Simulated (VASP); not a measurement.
# P (Fm-3m) in VASP: a series of runs, part 2 of 2

VASP 6.6.1.

### Step 3. Single point, PBE

INCAR

```
SYSTEM = P
  PREC = Accurate
  ENCUT = 500
  EDIFF = 1E-6
  ISMEAR = 0
  SIGMA = 0.2
  LREAL = .FALSE.
  LASPH = .TRUE.
  NELM = 120
  ALGO = Normal
  ISIF = 2
  LWAVE = .FALSE.
  LCHARG = .FALSE.
  GGA = PE
  NBANDS = 24
  GGA_COMPAT = .FALSE.
```

KPOINTS

```
Automatic mesh
0
G
  6 6 6
  0 0 0
```

POSCAR

```
P
1.0
    0.0000000000      2.9068334290      2.9068334290
    2.9068334290      2.9068334290      0.0000000000
   -2.9068334290      5.8136668580     -2.9068334290
P
6
Direct
    0.3750000000      0.3750000000      0.8750000000
    0.8750000000      0.8750000000      0.3750000000
    0.1250000000      0.1250000000      0.6250000000
    0.6250000000      0.6250000000      0.1250000000
    0.7500000000      0.7500000000      0.7500000000
    0.2500000000      0.2500000000      0.2500000000
```

Potentials or basis: VASP PAW PBE potentials, release 64 (P).

On the command line:

```console
cat potpaw_PBE.64/P/POTCAR > POTCAR
mpirun -np 1 vasp_std > vasp.out
```

OUTCAR:

```text
SYSTEM = P
   PREC = Accurate
   ENCUT = 500
   EDIFF = 1E-6
   ISMEAR = 0
   LREAL = .FALSE.
   LASPH = .TRUE.
   NELM = 120
   ISIF = 2
   GGA = PE

 ion  position               nearest neighbor table
   1  0.375  0.375  0.875-   5 2.52   6 2.52   5 2.52   5 2.52   3 2.91   3 2.91   4 2.91   3 2.91
                             4 2.91   4 2.91
   2  0.875  0.875  0.375-   5 2.52   6 2.52   6 2.52   6 2.52   4 2.91   4 2.91   3 2.91   3 2.91
                             3 2.91   4 2.91
   3  0.125  0.125  0.625-   5 2.52   5 2.52   5 2.52   6 2.52   1 2.91   2 2.91   2 2.91   2 2.91
                             1 2.91   1 2.91
   4  0.625  0.625  0.125-   6 2.52   6 2.52   5 2.52   6 2.52   1 2.91   2 2.91   1 2.91   1 2.91
                             2 2.91   2 2.91
   5  0.750  0.750  0.750-   1 2.52   1 2.52   1 2.52   2 2.52   3 2.52   4 2.52   3 2.52   3 2.52

   6  0.250  0.250  0.250-   2 2.52   2 2.52   1 2.52   2 2.52   3 2.52   4 2.52   4 2.52   4 2.52

  LATTYP: Found a trigonal (rhomboedric) cell.
 ALAT       =     7.1202586683
 COS(alpha) =     0.8333333333

  Lattice vectors:

 A1 = (  -2.9068334290,   2.9068334290,  -5.8136668580)
 A2 = (  -5.8136668580,   2.9068334290,  -2.9068334290)
 A3 = (  -2.9068334290,   5.8136668580,  -2.9068334290)

Analysis of symmetry for initial positions (statically):
=====================================================================
 Subroutine PRICEL returns following result:

  LATTYP: Found a face centered cubic cell.
 ALAT       =     5.8136668580

  Lattice vectors:

 A1 = (   0.0000000000,  -2.9068334290,   2.9068334290)
 A2 = (  -2.9068334290,  -0.0000000000,   2.9068334290)
 A3 = (  -2.9068334290,  -2.9068334290,   0.0000000000)

   2 primitive cells build up your supercell.

 Routine SETGRP: Setting up the symmetry group for a
 trigonal (rhombohedral) supercell.

 Subroutine GETGRP returns: Found 12 space group operations
 (whereof 12 operations were pure point group operations)
 out of a pool of 12 trial point group operations.

[... 148 lines left out ...]
  Fermi-wavevector in a.u.,A,eV,Ry     =   1.102407  2.083246 16.535162  1.215300
  Thomas-Fermi vector in A             =   2.238849
   LORBIT       =      0    0 simple, 1 ext, 2 COOP (PROOUT), +10 PAW based schemes
   GGA     = PE    functional components
   LHFCALC =     F    Hartree Fock is set to
   AEXX    =    0.0000 exact exchange contribution
   IVDW    =     0    specifies the selected vdW correction
   LEPSILON=     F    determine dielectric tensor
   LRPA    =     F    only Hartree local field effects (RPA)
 non-spin polarized calculation
 Gauss-broadening in eV      SIGMA  =   0.20
  energy-cutoff  :      500.00
  volume of cell :       98.25
 maximum number of plane-waves:      2532
 NGX is ok and might be reduce to    30

 number of electron      29.9999999 magnetization

 Free energy of the ion-electron system (eV)
  ---------------------------------------------------
  ext. energy  EPLUGINS =         0.00000000
  ---------------------------------------------------
  free energy    TOTEN  =       -27.84766623 eV

  energy without entropy =      -27.75087786  energy(sigma->0) =      -27.79927205

 E-fermi :   8.2196     XC(G=0): -10.7083

 val. band max:        8.2117278220   @ k =  -0.1667  -0.1667   0.1667
 cond. band min:       8.2342351431   @ k =  -0.1667   0.0000   0.3333
 fundamental gap:      0.0225073212
 Fermi energy:         8.2195835756

 k-point     1 :       0.0000    0.0000    0.0000
  band No.  band energies     occupation
      1      -7.7106      2.00000
      2      -5.5219      2.00000
      3      -3.8069      2.00000
      4       0.9708      2.00000
      5       1.4086      2.00000
      6       3.0979      2.00000
[... 637 lines left out ...]
     23      12.7837      0.00000
     24      12.8135      0.00000

 [... further k-points ...]

------------------------ aborting loop because EDIFF is reached ----------------------------------------

  FORCE on cell =-STRESS in cart. coord.  units (eV):
  Direction    XX          YY          ZZ          XY          YZ          ZX
  --------------------------------------------------------------------------------------
  -------------------------------------------------------------------------------------
  Total        0.2646154      0.2646154      0.2646154     -0.2447059     -0.2447059      0.2447059
  in kB        4.3152423      4.3152423      4.3152423     -3.9905661     -3.9905661      3.9905661
  external PRESSURE =       4.3152423 kB  Pullay stress =       0.0000000 kB

 VOLUME and BASIS-vectors are now :
 -----------------------------------------------------------------------------
  energy-cutoff  :      500.00
  volume of cell :       98.25
      direct lattice vectors                 reciprocal lattice vectors
     0.000000000  2.906833429  2.906833429    -0.086004240  0.086004240  0.258012720
     2.906833429  2.906833429  0.000000000     0.258012720  0.086004240 -0.086004240
    -2.906833429  5.813666858 -2.906833429    -0.086004240  0.086004240 -0.086004240

 POSITION                                       TOTAL-FORCE (eV/Angst)
 -----------------------------------------------------------------------------------
     -1.45342      7.26708     -1.45342        -0.091865      0.091865     -0.091865
      1.45342      7.26708      1.45342        -0.091865      0.091865     -0.091865
     -1.45342      4.36025     -1.45342         0.091865     -0.091865      0.091865
      1.45342      4.36025      1.45342         0.091865     -0.091865      0.091865
      0.00000      8.72050      0.00000         0.000000      0.000000     -0.000000
      0.00000      2.90683      0.00000         0.000000     -0.000000     -0.000000
 -----------------------------------------------------------------------------------
    total drift:                               -0.000000     -0.000000      0.000000

  FREE ENERGIE OF THE ION-ELECTRON SYSTEM (eV)
  ---------------------------------------------------
  free  energy   TOTEN  =       -27.8476662310 eV

  energy  without entropy=      -27.7508778600  energy(sigma->0) =      -27.79927205
```

OSZICAR:

```text
N       E                     dE             d eps       ncg     rms          rms(c)
DAV:   1     0.951190710011E+02    0.95119E+02   -0.12465E+04  1536   0.106E+03
DAV:   2    -0.211767858037E+02   -0.11630E+03   -0.10829E+03  1936   0.174E+02
DAV:   3    -0.278171451986E+02   -0.66404E+01   -0.64230E+01  2048   0.394E+01
DAV:   4    -0.279278645933E+02   -0.11072E+00   -0.11038E+00  1784   0.593E+00
DAV:   5    -0.279302238361E+02   -0.23592E-02   -0.23589E-02  2032   0.789E-01    0.111E+01
DAV:   6    -0.278765442743E+02    0.53680E-01   -0.16224E-02  1832   0.674E-01    0.658E+00
DAV:   7    -0.278475009928E+02    0.29043E-01   -0.32844E-02  1784   0.900E-01    0.218E-01
DAV:   8    -0.278475905981E+02   -0.89605E-04   -0.15887E-03  1880   0.234E-01    0.924E-02
DAV:   9    -0.278476526392E+02   -0.62041E-04   -0.23700E-04  1872   0.746E-02    0.426E-02
DAV:  10    -0.278476644028E+02   -0.11764E-04   -0.15647E-05  1808   0.207E-02    0.125E-02
DAV:  11    -0.278476662090E+02   -0.18063E-05   -0.24439E-06  1552   0.844E-03    0.420E-03
DAV:  12    -0.278476662310E+02   -0.21922E-07   -0.57189E-07  1024   0.411E-03
   1 F= -.27847666E+02 E0= -.27799272E+02  d E =-.967884E-01
```

stdout:

```text
POSCAR found type information on POSCAR P
 POSCAR found :  1 types and       6 ions
 scaLAPACK will be used
 LDA part: xc-table for (Slater+PW92), standard interpolation
 POSCAR, INCAR and KPOINTS ok, starting setup
 FFT: planning ... GRIDC
 FFT: planning ... GRID_SOFT
 FFT: planning ... GRID
 WAVECAR not read
 entering main loop
```

Wall time 51 s (1 thread of Intel Xeon 8481C, shared host); peak memory 0.22 GiB.

The run converged, but its numbers aren't listed here, since they failed a check.

Caveat: the result breaks the symmetry of the cell.

### Step 4. Single point, PBE

This run uses another cell than the first one, of 19.04 Å³/atom.

INCAR

```
SYSTEM = P
  PREC = Accurate
  ENCUT = 500
  EDIFF = 1E-6
  ISMEAR = 0
  SIGMA = 0.1
  LREAL = .FALSE.
  LASPH = .TRUE.
  NELM = 120
  ALGO = Normal
  ISIF = 2
  LWAVE = .FALSE.
  LCHARG = .TRUE.
  GGA = PE
  LELF = .TRUE.
  LVHAR = .TRUE.
  NBANDS = 14
  GGA_COMPAT = .FALSE.
```

KPOINTS

```
regular mesh
0
G
  6 6 6
  0 0 0
```

POSCAR

```
P
1.0
    0.0000000000      3.0567395100      3.0567395100
    3.0567395100      0.0000000000      3.0567395100
    3.0567395100      3.0567395100      0.0000000000
P
3
Direct
    0.2500000000      0.2500000000      0.2500000000
    0.7500000000      0.7500000000      0.7500000000
    0.5000000000      0.5000000000      0.5000000000
```

Potentials or basis: VASP PAW PBE potentials, release 64 (P).

On the command line:

```console
cat potpaw_PBE.64/P/POTCAR > POTCAR
mpirun -np 1 vasp_std > vasp.out
```

OUTCAR:

```text
SYSTEM = P
   PREC = Accurate
   ENCUT = 500
   EDIFF = 1E-6
   ISMEAR = 0
   LREAL = .FALSE.
   LASPH = .TRUE.
   NELM = 120
   ISIF = 2
   GGA = PE

 ion  position               nearest neighbor table
   1  0.250  0.250  0.250-   3 2.65   3 2.65   3 2.65   3 2.65
   2  0.750  0.750  0.750-   3 2.65   3 2.65   3 2.65   3 2.65
   3  0.500  0.500  0.500-   1 2.65   1 2.65   1 2.65   1 2.65   2 2.65   2 2.65   2 2.65   2 2.65

[... 456 lines left out ...]

  FORCE on cell =-STRESS in cart. coord.  units (eV):
  Direction    XX          YY          ZZ          XY          YZ          ZX
  --------------------------------------------------------------------------------------
  -------------------------------------------------------------------------------------
  Total       -2.7892043     -2.7892043     -2.7892043     -0.0000000      0.0000000     -0.0000000
  in kB      -78.2322130    -78.2322130    -78.2322130     -0.0000000      0.0000000     -0.0000000
  external PRESSURE =     -78.2322130 kB  Pullay stress =       0.0000000 kB

 VOLUME and BASIS-vectors are now :
 -----------------------------------------------------------------------------
  energy-cutoff  :      500.00
  volume of cell :       57.12
      direct lattice vectors                 reciprocal lattice vectors
     0.000000000  3.056739510  3.056739510    -0.163572983  0.163572983  0.163572983
     3.056739510  0.000000000  3.056739510     0.163572983 -0.163572983  0.163572983
     3.056739510  3.056739510  0.000000000     0.163572983  0.163572983 -0.163572983

 POSITION                                       TOTAL-FORCE (eV/Angst)
 -----------------------------------------------------------------------------------
      1.52837      1.52837      1.52837        -0.000000     -0.000000     -0.000000
      4.58511      4.58511      4.58511         0.000000      0.000000      0.000000
      3.05674      3.05674      3.05674        -0.000000     -0.000000      0.000000
 -----------------------------------------------------------------------------------
    total drift:                               -0.000000      0.000000      0.000000

  FREE ENERGIE OF THE ION-ELECTRON SYSTEM (eV)
  ---------------------------------------------------
  free  energy   TOTEN  =       -13.6314468703 eV

  energy  without entropy=      -13.6103637908  energy(sigma->0) =      -13.62090533
```

Wall time 12 s (1 thread of Intel Xeon 8481C, shared host); peak memory 0.17 GiB.

Results:

- Free energy: -13.6314 eV
- Pressure: -7.8 GPa
- Band gap on the k mesh: zero (an odd number of electrons rules out a gap without spin polarisation)

Levels at points of the mesh, in eV from the Fermi level:
| k point | band 5 | band 6 | band 7 | band 8 | band 9 | band 10 | band 11 | band 12 |
| --- | --- | --- | --- | --- | --- | --- | --- | --- |
| (0.00, 0.00, 0.00) | -2.94 | -2.94 | -2.87 | -2.87 | -2.87 | 2.22 | 2.22 | 2.22 |
| (0.50, 0.00, 0.00) | -4.33 | -2.02 | -2.02 | -2.00 | 1.83 | 3.32 | 3.32 | 3.93 |
| (0.50, 0.50, 0.00) | -5.87 | -2.61 | 1.74 | 1.74 | 1.96 | 3.14 | 3.79 | 3.79 |

Caveat: the cell stands under tension; an odd number of electrons without spin polarisation forces a metal; a magnetic or distorted state may lie lower.

The gap in the log of VASP goes by the Fermi energy; the results here count the filled bands.